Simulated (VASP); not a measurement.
# TaPAu3 (Pm-3m) in VASP: single point with PBE

Aim: the single point of TaPAu3 with PBE.

All numbers are computed with VASP 6.6.1; they aren't measurements. Logs are shortened: lines on timing, memory, paths and dates and some standing lists are left out, and cuts for length are marked.

## 1. The cell of the first run

Symmetry: Pm-3m, No. 221, cubic system. Conventional cell: a = 4.627 Å, b = 4.627 Å, c = 4.627 Å, α = 90.00°, β = 90.00°, γ = 90.00°. Ta (site symmetry m-3m) has 12 Au at 3.27 Å and 8 P at 4.01 Å within 4.3 Å. P (site symmetry m-3m) has 6 Au at 2.31 Å within 3.1 Å. Within 3.1 Å of Au (site symmetry 4/mmm) lie 2 P at 2.31 Å.

## 2. Single point, PBE

INCAR

```
  ALGO = Normal
  EDIFF = 1E-6
  ENCUT = 500
  GGA = PE
  GGA_COMPAT = False
  ISIF = 2
  ISMEAR = 0
  LASPH = True
  LCHARG = True
  LELF = True
  LREAL = False
  LVHAR = True
  LWAVE = False
  NBANDS = 32
  NELM = 120
  PREC = Accurate
  SIGMA = 0.1
```

KPOINTS

```
k-points
0
Gamma
  6 6 6
```

POSCAR

```
TaPAu3
1.0
    4.6273479874      0.0000000000      0.0000000000
    0.0000000000      4.6273479874      0.0000000000
    0.0000000000      0.0000000000      4.6273479874
Ta P Au
1 1 3
Direct
    0.0000000000      0.0000000000      0.0000000000
    0.5000000000      0.5000000000      0.5000000000
    0.0000000000      0.5000000000      0.5000000000
    0.5000000000      0.0000000000      0.5000000000
    0.5000000000      0.5000000000      0.0000000000
```

Potentials or basis: VASP PAW PBE potentials, release 64 (Ta_pv, P, Au).

On the command line:

```bash
> cat potpaw_PBE.64/Ta_pv/POTCAR potpaw_PBE.64/P/POTCAR potpaw_PBE.64/Au/POTCAR > POTCAR
> mpirun -np 1 vasp_std > vasp.out
```

OUTCAR:

```text
EDIFF = 1E-6
   ENCUT = 500
   GGA = PE
   ISIF = 2
   ISMEAR = 0
   LASPH = True
   LREAL = False
   NELM = 120
   PREC = Accurate

 ion  position               nearest neighbor table
   1  0.000  0.000  0.000-   3 3.27   4 3.27   5 3.27   3 3.27   4 3.27   3 3.27   5 3.27   3 3.27
                             4 3.27   5 3.27   4 3.27   5 3.27
   2  0.500  0.500  0.500-   3 2.31   4 2.31   5 2.31   5 2.31   4 2.31   3 2.31
   3  0.000  0.500  0.500-   2 2.31   2 2.31   4 3.27   5 3.27   1 3.27   5 3.27   1 3.27   4 3.27
                             1 3.27   1 3.27   4 3.27   5 3.27   5 3.27   4 3.27
   4  0.500  0.000  0.500-   2 2.31   2 2.31   3 3.27   5 3.27   1 3.27   5 3.27   1 3.27   3 3.27
                             5 3.27   5 3.27   1 3.27   3 3.27   1 3.27   3 3.27
   5  0.500  0.500  0.000-   2 2.31   2 2.31   3 3.27   4 3.27   1 3.27   3 3.27   4 3.27   1 3.27
                             4 3.27   4 3.27   1 3.27   3 3.27   3 3.27   1 3.27

  LATTYP: Found a simple cubic cell.
 ALAT       =     4.6273479874

  Lattice vectors:

 A1 = (   4.6273479874,   0.0000000000,   0.0000000000)
 A2 = (   0.0000000000,   4.6273479874,   0.0000000000)
 A3 = (   0.0000000000,   0.0000000000,   4.6273479874)

Analysis of symmetry for initial positions (statically):
=====================================================================
 Subroutine PRICEL returns:
 Original cell was already a primitive cell.

 Routine SETGRP: Setting up the symmetry group for a
 simple cubic supercell.

 Subroutine GETGRP returns: Found 48 space group operations
 (whereof 48 operations were pure point group operations)
 out of a pool of 48 trial point group operations.

The static configuration has the point symmetry O_h .

Analysis of symmetry for dynamics (positions and initial velocities):
=====================================================================
 Subroutine PRICEL returns:
 Original cell was already a primitive cell.

 Routine SETGRP: Setting up the symmetry group for a
 simple cubic supercell.

 Subroutine GETGRP returns: Found 48 space group operations
 (whereof 48 operations were pure point group operations)
 out of a pool of 48 trial point group operations.

The dynamic configuration has the point symmetry O_h .

 Subroutine INISYM returns: Found 48 space group operations
 (whereof 48 operations are pure point group operations),
 and found     1 'primitive' translations

----------------------------------------------------------------------------------------

                                     Primitive cell

  volume of cell :      99.0824

  direct lattice vectors                    reciprocal lattice vectors
     4.627347987  0.000000000  0.000000000     0.216106505  0.000000000  0.000000000
     0.000000000  4.627347987  0.000000000     0.000000000  0.216106505  0.000000000
     0.000000000  0.000000000  4.627347987     0.000000000  0.000000000  0.216106505

  length of vectors
     4.627347987  4.627347987  4.627347987     0.216106505  0.216106505  0.216106505

  position of ions in fractional coordinates (direct lattice)
     0.000000000  0.000000000  0.000000000
     0.500000000  0.500000000  0.500000000
     0.000000000  0.500000000  0.500000000
     0.500000000  0.000000000  0.500000000
     0.500000000  0.500000000  0.000000000

  ion indices of the primitive-cell ions
   primitive index   ion index
                 1           1
                 2           2
                 3           3
                 4           4
                 5           5

----------------------------------------------------------------------------------------

 KPOINTS: k-points

Automatic generation of k-mesh.
 Grid dimensions read from file:
 generate k-points for:    6    6    6

 Generating k-lattice:

  Cartesian coordinates                     Fractional coordinates (reciprocal lattice)
     0.036017751  0.000000000  0.000000000     0.166666667  0.000000000  0.000000000
     0.000000000  0.036017751  0.000000000     0.000000000  0.166666667  0.000000000
     0.000000000  0.000000000  0.036017751     0.000000000  0.000000000  0.166666667

  Length of vectors
     0.036017751  0.036017751  0.036017751

  Shift w.r.t. Gamma in fractional coordinates (k-lattice)
     0.000000000  0.000000000  0.000000000

 Subroutine IBZKPT returns following result:
 ===========================================

 Found     20 irreducible k-points:

 Following reciprocal coordinates:
            Coordinates               Weight
  0.000000  0.000000  0.000000      1.000000
  0.166667  0.000000  0.000000      6.000000
  0.333333  0.000000  0.000000      6.000000
  0.500000  0.000000  0.000000      3.000000
  0.166667  0.166667  0.000000     12.000000
  0.333333  0.166667  0.000000     24.000000
[... 12 lines left out ...]
  0.500000  0.500000  0.333333      6.000000
  0.500000  0.500000  0.500000      1.000000
   k-points           NKPTS =     20   k-points in BZ     NKDIM =     20   number of bands    NBANDS=     32
   number of dos      NEDOS =    301   number of ions     NIONS =      5
   total plane-waves  NPLWV =  46656
   dimension x,y,z NGX =    36 NGY =   36 NGZ =   36
   dimension x,y,z NGXF=    72 NGYF=   72 NGZF=   72
   ions per type =               1   1   3
   NGX,Y,Z   is equivalent  to a cutoff of  12.93, 12.93, 12.93 a.u.
   NGXF,Y,Z  is equivalent  to a cutoff of  25.87, 25.87, 25.87 a.u.
 SYSTEM =  unknown system
   PREC   = accura    normal or accurate (medium, high low for compatibility)
   ISTART =      0    job   : 0-new  1-cont  2-samecut
   ICHARG =      2    charge: 1-file 2-atom 10-const
   ISPIN  =      1    spin polarized calculation?
   LNONCOLLINEAR =      F non collinear calculations
   LSORBIT =      F    spin-orbit coupling
   LASPH  =      T    aspherical Exc in radial PAW
   ENCUT  =  500.0 eV  36.75 Ry    6.06 a.u.   8.44  8.44  8.44*2*pi/ulx,y,z
   NELM   =    120;   NELMIN=  2; NELMDL= -5     # of ELM steps
   EDIFF  = 0.1E-05   stopping-criterion for ELM
   LREAL  =      F    real-space projection
   EDIFFG = 0.1E-04   stopping-criterion for IOM
   NSW    =      0    number of steps for IOM
   IBRION =     -1    ionic relax: 0-MD 1-quasi-New 2-CG
   NFREE  =      0    steps in history (QN), initial steepest desc. (CG)
   ISIF   =      2    stress and relaxation
   ISYM   =      2    0-nonsym 1-usesym 2-fastsym
   POTIM  = 0.5000    time-step for ionic-motion
   TEBEG  =    0.0;   TEEND  =   0.0 temperature during run
   PSTRESS=    0.0 pullay stress
   NELECT =      49.0000    total number of electrons
   NUPDOWN=      -1.0000    fix difference up-down
   EMIN   =  10.00;   EMAX   =-10.00  energy-range for DOS
   EFERMI =   0.00;   METHOD = LEGACY
   ISMEAR =     0;   SIGMA  =   0.10  broadening in eV -4-tet -1-fermi 0-gaus
   EFERMI_NEDOS =   21; number of points for ismear=-14 and -15
   IALGO  =     38    algorithm
   IMIX   =      4    mixing-type and parameters
     AMIX     =   0.40;   BMIX     =  1.00
     AMIX_MAG =   1.60;   BMIX_MAG =  1.00
  volume/ion in A,a.u.               =      19.82       133.73
  Fermi-wavevector in a.u.,A,eV,Ry     =   1.294617  2.446472 22.803822  1.676034
  Thomas-Fermi vector in A             =   2.426189
   LORBIT       =      0    0 simple, 1 ext, 2 COOP (PROOUT), +10 PAW based schemes
   GGA     = PE    functional components
   LHFCALC =     F    Hartree Fock is set to
   AEXX    =    0.0000 exact exchange contribution
   IVDW    =     0    specifies the selected vdW correction
   LEPSILON=     F    determine dielectric tensor
   LRPA    =     F    only Hartree local field effects (RPA)
 non-spin polarized calculation
 Gauss-broadening in eV      SIGMA  =   0.10
  energy-cutoff  :      500.00
  volume of cell :       99.08
 maximum number of plane-waves:      2536
 NGX is ok and might be reduce to    36

 number of electron      48.9999991 magnetization

 Free energy of the ion-electron system (eV)
  ---------------------------------------------------
  ext. energy  EPLUGINS =         0.00000000
  ---------------------------------------------------
  free energy    TOTEN  =       -22.78448185 eV

  energy without entropy =      -22.76584865  energy(sigma->0) =      -22.77516525

 E-fermi :   7.3269     XC(G=0): -11.4520

 val. band max:        7.2826593109   @ k =   0.5000   0.3333   0.0000
 cond. band min:       7.3277231875   @ k =   0.5000   0.0000   0.0000
 fundamental gap:      0.0450638766
 Fermi energy:         7.3268797544

 k-point     1 :       0.0000    0.0000    0.0000
  band No.  band energies     occupation
      1     -28.3579      2.00000
      2     -28.3579      2.00000
      3     -28.3579      2.00000
      4      -7.0777      2.00000
      5       0.0898      2.00000
      6       0.9004      2.00000
[... 24 lines left out ...]
     31      10.7795      0.00000
     32      10.7795      0.00000

 k-point     2 :       0.1667    0.0000    0.0000
  band No.  band energies     occupation
      1     -28.3587      2.00000
      2     -28.3579      2.00000
      3     -28.3579      2.00000
      4      -6.9343      2.00000
      5       0.2396      2.00000
      6       0.8578      2.00000
[... 24 lines left out ...]
     31      10.9847      0.00000
     32      11.0665      0.00000

 k-point     3 :       0.3333    0.0000    0.0000
  band No.  band energies     occupation
      1     -28.3603      2.00000
      2     -28.3579      2.00000
      3     -28.3579      2.00000
      4      -6.6029      2.00000
      5      -0.6005      2.00000
      6       0.8420      2.00000
[... 24 lines left out ...]
     31      11.1836      0.00000
     32      11.1836      0.00000

 k-point     4 :       0.5000    0.0000    0.0000
  band No.  band energies     occupation
      1     -28.3611      2.00000
      2     -28.3579      2.00000
      3     -28.3579      2.00000
      4      -6.4056      2.00000
      5      -1.1720      2.00000
      6       1.0447      2.00000
[... 514 lines left out ...]
     31      11.0999      0.00000
     32      11.8362      0.00000

 k-point    19 :       0.5000    0.5000    0.3333
  band No.  band energies     occupation
      1     -28.3602      2.00000
      2     -28.3602      2.00000
      3     -28.3596      2.00000
      4      -4.9388      2.00000
      5      -1.6753      2.00000
      6      -1.6753      2.00000
[... 24 lines left out ...]
     31      10.0932      0.00000
     32      12.3452      0.00000

 k-point    20 :       0.5000    0.5000    0.5000
  band No.  band energies     occupation
      1     -28.3601      2.00000
      2     -28.3601      2.00000
      3     -28.3601      2.00000
      4      -4.5873      2.00000
      5      -1.7460      2.00000
      6      -1.7460      2.00000
[... 24 lines left out ...]
     31       9.3127      0.00000
     32      14.6417      0.00000

------------------------ aborting loop because EDIFF is reached ----------------------------------------

  FORCE on cell =-STRESS in cart. coord.  units (eV):
  Direction    XX          YY          ZZ          XY          YZ          ZX
  --------------------------------------------------------------------------------------
  -------------------------------------------------------------------------------------
  Total       -0.0571826     -0.0571826     -0.0571826      0.0000000      0.0000000     -0.0000000
  in kB       -0.9246521     -0.9246521     -0.9246521      0.0000000      0.0000000     -0.0000000
  external PRESSURE =      -0.9246521 kB  Pullay stress =       0.0000000 kB

 VOLUME and BASIS-vectors are now :
 -----------------------------------------------------------------------------
  energy-cutoff  :      500.00
  volume of cell :       99.08
      direct lattice vectors                 reciprocal lattice vectors
     4.627347987  0.000000000  0.000000000     0.216106505  0.000000000  0.000000000
     0.000000000  4.627347987  0.000000000     0.000000000  0.216106505  0.000000000
     0.000000000  0.000000000  4.627347987     0.000000000  0.000000000  0.216106505

 POSITION                                       TOTAL-FORCE (eV/Angst)
 -----------------------------------------------------------------------------------
      0.00000      0.00000      0.00000         0.000000      0.000000      0.000000
      2.31367      2.31367      2.31367         0.000000      0.000000      0.000000
      0.00000      2.31367      2.31367         0.000000      0.000000      0.000000
      2.31367      0.00000      2.31367         0.000000      0.000000      0.000000
      2.31367      2.31367      0.00000         0.000000      0.000000      0.000000
 -----------------------------------------------------------------------------------
    total drift:                                0.000000      0.000000      0.000000

  FREE ENERGIE OF THE ION-ELECTRON SYSTEM (eV)
  ---------------------------------------------------
  free  energy   TOTEN  =       -22.7844818505 eV

  energy  without entropy=      -22.7658486534  energy(sigma->0) =      -22.77516525
```

Wall time 64 s (1 thread of Intel Xeon 8481C, shared host); peak memory 0.23 GiB.

What came out:

```yaml
Free_energy: -22.7845 eV
Pressure: -0.1 GPa
Band_gap_on_the_k_mesh: zero (an odd number of electrons rules out a gap without spin polarisation)
```

Caveat: spin-orbit coupling is left out, which moves the levels of the heavy elements.

The gap in the log of VASP goes by the Fermi energy; the results here count the filled bands.